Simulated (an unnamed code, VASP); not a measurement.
**Two plane-wave programs on TiO2**

POSCAR

```
TiO2
1.0
    6.1535771931     -1.8834685000      0.0000000000
    6.1535771931      1.8834685000      0.0000000000
   -1.9283261078      0.0000000000      6.3289668713
Ti O
4 8
Direct
    0.8047140000      0.8047140000      0.7162380000
    0.0999290000      0.0999290000      0.7103980000
    0.1952860000      0.1952860000      0.2837620000
    0.9000710000      0.9000710000      0.2896020000
    0.0583525000      0.0583525000      0.3699790000
    0.6380690000      0.6380690000      0.7066030000
    0.1328115000      0.1328115000      0.0047090000
    0.9416475000      0.9416475000      0.6300210000
    0.7365115000      0.7365115000      0.3475000000
    0.8671885000      0.8671885000      0.9952910000
    0.2634885000      0.2634885000      0.6525000000
    0.3619310000      0.3619310000      0.2933970000
```

File INCAR.step1:

```
ALGO = Normal
EDIFF = 1E-4
ENCUT = 520
GGA = PE
ISMEAR = -1
KPAR = 4
LASPH = True
LCHARG = False
LREAL = False
LWAVE = True
NBANDS = 60
NELM = 100
PREC = Accurate
SIGMA = 0.02
```

Contents of INCAR.step2:

```
ALGO = Normal
EDIFF = 1E-8
ENCUT = 520
ISIF = 2
ISMEAR = -1
ISTART = 1
KPAR = 4
LASPH = True
LCHARG = False
LEFG = True
LMIXTAU = True
LREAL = False
LWAVE = False
METAGGA = R2SCAN
NBANDS = 60
NELM = 100
PREC = Accurate
SIGMA = 0.02
```

File KPOINTS:

```
k-points
0
Gamma
  7 7 4
```

Input for the unnamed code:

```yaml
crystal:
  lattice:
    - [6.1535771931, -1.8834685, 0.0]
    - [6.1535771931, 1.8834685, 0.0]
    - [-1.9283261078, 0.0, 6.3289668713]
  atoms:
    - { symbol: Ti, position: [0.804714, 0.804714, 0.716238] }
    - { symbol: Ti, position: [0.099929, 0.099929, 0.710398] }
    - { symbol: Ti, position: [0.195286, 0.195286, 0.283762] }
    - { symbol: Ti, position: [0.900071, 0.900071, 0.289602] }
    - { symbol: O, position: [0.0583525, 0.0583525, 0.369979] }
    - { symbol: O, position: [0.638069, 0.638069, 0.706603] }
    - { symbol: O, position: [0.1328115, 0.1328115, 0.004709] }
    - { symbol: O, position: [0.9416475, 0.9416475, 0.630021] }
    - { symbol: O, position: [0.7365115, 0.7365115, 0.3475] }
    - { symbol: O, position: [0.8671885, 0.8671885, 0.995291] }
    - { symbol: O, position: [0.2634885, 0.2634885, 0.6525] }
    - { symbol: O, position: [0.361931, 0.361931, 0.293397] }
kpoints:
  mp_grid: { grid: [7, 7, 4] }
scf:
  occupations: { method: fermi_dirac, width: 0.02 }
hamiltonian:
  xc: r2scan
  pseudopotentials: { kind: paw, frozen_core: stored }
output:
  forces: true
  stress: true
  populations: true
  efg: { quadrupole_moments_barn: { Ti: 0.247, O: -0.02558 } }
```

Alike in both runs: task electric field gradients; functional r2SCAN; k mesh 7 × 7 × 4; occupations fermi-dirac, width 0.02 eV; no spin polarisation.

|  | VASP | unnamed code |
| --- | --- | --- |
| version | VASP 6.6.1 | unnamed code |
| potentials or method | VASP PAW PBE potentials, release 64 (Ti_sv, O) | plane-wave PAW, scalar-relativistic |
| plane-wave cutoff (eV) | 520 | 500 |
| valence electrons in the cell | 96 | 96 |

|  | VASP | unnamed code | unnamed code less VASP |
| --- | --- | --- | --- |
| gap on the k mesh at the Fermi level (eV) | 3.12 | 3.10 | -0.020 |
| pressure (GPa) | -4.6 | -5.7 | -1.10 |
| traceless stress, the component that is largest in VASP (GPa) | -0.41 | -0.44 | -0.026 |
| rms of the force components (eV/Å) | 0.053 | 0.086 | +0.0330 |
| size of Vzz on the site where it differs most (V/Å²) | 10.8 | 15.3 | +4.50 |

VASP's potentials were made for PBE, not for r2SCAN. Atom by atom the forces differ by 0.046 eV/Å (rms over components). One of these differences is far larger than is usual between the two programs; its cause wasn't traced. With one functional, cell and mesh, what is left measures potentials, basis and numerics.

Time and hardware:

- unnamed code: 72 s of wall time on 1 thread of an Intel Xeon Platinum 8259CL (Skylake/Cascade Lake), started by `dft run input.yaml --threads 1 --pin off --max-ram 3072MiB --backend cpu --events-out ev --progress --plain --runs-dir out`.

Each run was timed once on a shared host, so it is rough. A run may also have computed things that aren't shown. The unnamed code was a development build.
